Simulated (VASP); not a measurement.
Here is a VASP 6.6.1 calculation.

File INCAR:

```
PREC = Accurate
ENCUT = 520
EDIFF = 1E-6
ISMEAR = 0
SIGMA = 0.1
LREAL = F
LASPH = T
NELM = 120
ALGO = Normal
ISIF = 2
LWAVE = F
LCHARG = T
LDIPOL = T
IDIPOL = 3
DIPOL = 0.5 0.5 0.554
GGA = PE
IVDW = 12
LELF = T
LVHAR = T
LVACPOTAV = T
NBANDS = 15
GGA_COMPAT = F
NELMDL = -8
```

The input KPOINTS:

```
Automatic mesh
0
Gamma
  3 3 1
```

File POSCAR:

```
CSO
1.0
    6.5334730399      0.0000000000      0.0000000000
    0.0000000000      6.5334730399      0.0000000000
    0.0000000000      0.0000000000     25.6464047799
O C S
1 1 1
Direct
    0.5644684382      0.2497902086      0.5563185372
    0.7594109341      0.2499671090      0.5304901340
    0.9806564844      0.2502467785      0.5752540694
```

Potentials or basis: VASP PAW PBE potentials, release 64 (O, C, S).

Launch:

```sh
$ cat potpaw_PBE.64/O/POTCAR potpaw_PBE.64/C/POTCAR potpaw_PBE.64/S/POTCAR > POTCAR
$ mpirun -np 1 vasp_std > vasp.out
```

Problem. Predict the gap between the frontier levels.

Solution. 0.28 eV.

Problem. Estimate the dispersion energy per atom.

Solution. -0.020 eV.

Problem. Estimate the largest force.

Solution. 11.334 eV/Å.

Forces on the atoms (eV/Å):
```
O    6.718  0.005 -6.237
C   -4.614 -0.002 10.352
S   -2.103 -0.003 -4.115
```

The PBE+D3(BJ) single point behind this (3 atoms in its input) needed 6.4 min of wall time on one MPI rank of Intel Xeon 8259CL. The host was shared with other jobs.
